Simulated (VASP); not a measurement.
A run of VASP 6.6.1 is set up as follows.

The input POSCAR:

```
CoRu2
1.0
    0.0000000000      2.6013662060      2.6013662060
    2.6013662060      0.0000000000      2.6013662060
    2.6013662060      2.6013662060      0.0000000000
Co Ru
1 2
Direct
    0.0000000000      0.0000000000      0.0000000000
    0.2500000000      0.2500000000      0.2500000000
    0.7500000000      0.7500000000      0.7500000000
```

The input INCAR.step1:

```
SYSTEM = CoRu2
PREC     = Accurate       ! precision mode
ENCUT    = 660            ! plane-wave cutoff, eV
ISMEAR   = 0              ! smearing method
SIGMA    = 0.1            ! smearing width, eV
LREAL    = .FALSE.        ! projectors in reciprocal space
LASPH    = .TRUE.         ! aspherical terms in the spheres
NELM     = 200            ! most SCF steps
ISPIN    = 2              ! spin polarisation
MAGMOM   = 3 0 0          ! initial moments
LMAXMIX  = 4              ! l up to which the mixer works
NBANDS   = 30             ! bands
GGA      = PE             ! functional
ALGO     = Normal         ! electronic algorithm
EDIFF    = 1E-5           ! SCF threshold, eV
LWAVE    = .TRUE.         ! write WAVECAR
LCHARG   = .FALSE.        ! write CHGCAR
GGA_COMPAT= .FALSE.
```

The input INCAR.step2:

```
SYSTEM = CoRu2
PREC     = Accurate       ! precision mode
ENCUT    = 660            ! plane-wave cutoff, eV
EDIFF    = 1E-6           ! SCF threshold, eV
ISMEAR   = 0              ! smearing method
SIGMA    = 0.1            ! smearing width, eV
LREAL    = .FALSE.        ! projectors in reciprocal space
LASPH    = .TRUE.         ! aspherical terms in the spheres
NELM     = 200            ! most SCF steps
ALGO     = Normal         ! electronic algorithm
ISIF     = 2              ! what is computed and relaxed
LWAVE    = .FALSE.        ! write WAVECAR
LCHARG   = .TRUE.         ! write CHGCAR
ISPIN    = 2              ! spin polarisation
MAGMOM   = 3 0 0          ! initial moments
LORBIT   = 11             ! projections on sites
LMAXMIX  = 4              ! l up to which the mixer works
METAGGA  = R2SCAN         ! meta-GGA
LMIXTAU  = .TRUE.       
LELF     = .TRUE.         ! ELF
LVHAR    = .TRUE.       
NBANDS   = 30             ! bands
ISTART   = 1            
GGA_COMPAT= .FALSE.
```

KPOINTS

```
regular mesh
0
G
  6 6 6
  0 0 0
```

Potentials or basis: VASP PAW PBE potentials, release 64 (Co, Ru_pv).

Launch:

```sh
$ cat potpaw_PBE.64/Co/POTCAR potpaw_PBE.64/Ru_pv/POTCAR > POTCAR
$ cp INCAR.step1 INCAR
$ mpirun -np 1 vasp_std > vasp.out
$ cp INCAR.step2 INCAR
$ mpirun -np 1 vasp_std > vasp.out
```

Problem. What does it give for the net moment?

Solution. 1.81 μB per cell.

Problem. What does it give for the pressure?

Solution. 77.9 GPa.

Caveat: the cell stands under pressure; an empty level that is flat over the whole mesh can mark a ghost state of the potentials, or a narrow d or f band; the PAW data sets were made with another functional, which shifts forces and pressure a little.

Cost: the r2SCAN single point behind this (3 atoms in its input) took 2.5 min of wall time on one MPI rank of Intel Xeon (Emerald Rapids). The machine was shared, so the time is rough.
